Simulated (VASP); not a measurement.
Here is a VASP 6.6.1 calculation.

POSCAR

```
CaSiH6
1.0
    3.1362775178      0.0000000000      0.0000000000
    0.0000000000      2.7826432208      3.5590126048
    0.0000000000     -2.7826432208      3.5590126048
Ca Si H
1 1 6
Direct
    0.5000000000      0.5740795801      0.5740795801
    0.0000000000      0.9634214073      0.9634214073
    0.0000000000      0.9193623653      0.3229326617
    0.0000000000      0.3229326617      0.9193623653
    0.0000000000      0.3803000370      0.3803000370
    0.5000000000      0.6846133419      0.0480936144
    0.5000000000      0.0480936144      0.6846133419
    0.5000000000      0.1071979923      0.1071979923
```

INCAR.step1

```
ALGO     = Normal         # electronic algorithm
EDIFF    = 1E-4           # SCF threshold, eV
ENCUT    = 600            # plane-wave cutoff, eV
GGA      = PE             # functional
ISMEAR   = -1             # smearing method
LASPH    = T              # aspherical terms in the spheres
LCHARG   = F              # write CHGCAR
LREAL    = F              # projectors in reciprocal space
LWAVE    = T              # write WAVECAR
NELM     = 80             # most SCF steps
PREC     = Accurate       # precision mode
SIGMA    = 0.03           # smearing width, eV
```

INCAR.step2

```
ALGO     = Normal         # electronic algorithm
BPARAM   = 11.95        
CPARAM   = 0.0093       
EDIFF    = 1E-6           # SCF threshold, eV
EDIFFG   = -0.01          # ionic threshold
ENCUT    = 600            # plane-wave cutoff, eV
IBRION   = 2              # ionic algorithm
ISIF     = 3              # what is computed and relaxed
ISMEAR   = -1             # smearing method
ISTART   = 1            
IVDW_NL  = 2            
LASPH    = T              # aspherical terms in the spheres
LCHARG   = F              # write CHGCAR
LMIXTAU  = T            
LREAL    = F              # projectors in reciprocal space
LUSE_VDW = T            
LWAVE    = F              # write WAVECAR
METAGGA  = R2SCAN         # meta-GGA
NELM     = 80             # most SCF steps
NSW      = 100            # ionic steps
PREC     = Accurate       # precision mode
SIGMA    = 0.03           # smearing width, eV
```

The input KPOINTS:

```
k-points
0
Gamma
  8 6 6
```

Potentials or basis: VASP PAW PBE potentials, release 64 (Ca_sv, Si, H).

The run is started by

```console
$ cat potpaw_PBE.64/Ca_sv/POTCAR potpaw_PBE.64/Si/POTCAR potpaw_PBE.64/H/POTCAR > POTCAR
$ cp INCAR.step1 INCAR
$ mpirun -np 1 vasp_std > vasp.out
$ cp INCAR.step2 INCAR
$ mpirun -np 1 vasp_std > vasp.out
```

Q: Predict the relaxed cell.

A: a = 3.083 Å, b = 4.642 Å, c = 4.642 Å, α = 76.69°, β = 90.00°, γ = 90.00°.

Q: What does it give for the space group after relaxing (to 0.1 Å)?

A: Amm2 (No. 38).

The path:
```
step  energy change (eV)  largest force (eV/Å)  pressure (GPa)  volume (Å³)
   1              0.0000                0.5890            0.76        62.12
   2             -0.0232                0.1509            1.16        62.45
   3             -0.0290                0.2215            1.51        62.72
   4             -0.0455                0.1312            0.47        63.73
   5             -0.0503                0.0805           -0.47        64.72
   6             -0.0503                0.0791           -0.42        64.67
   7             -0.0530                0.0583           -0.20        64.56
   8             -0.0551                0.0567            0.21        64.37
   9             -0.0551                0.0559            0.28        64.34
  10             -0.0560                0.0377            0.03        64.54
  11             -0.0561                0.0448           -0.07        64.63
  12             -0.0564                0.0368            0.03        64.67
  13             -0.0564                0.0289            0.01        64.66
  14             -0.0566                0.0106           -0.01        64.69
  15             -0.0566                0.0132           -0.02        64.70
  16             -0.0567                0.0117            0.00        64.69
  17             -0.0567                0.0087            0.05        64.65
```

Caveat: the PAW data sets were made with another functional, which shifts forces and pressure a little.

The VASP run behind this (8 atoms in its input) took 23 min of wall time on one MPI rank of AMD EPYC 9R45 (Zen 5). The host was shared, so the time is rough.
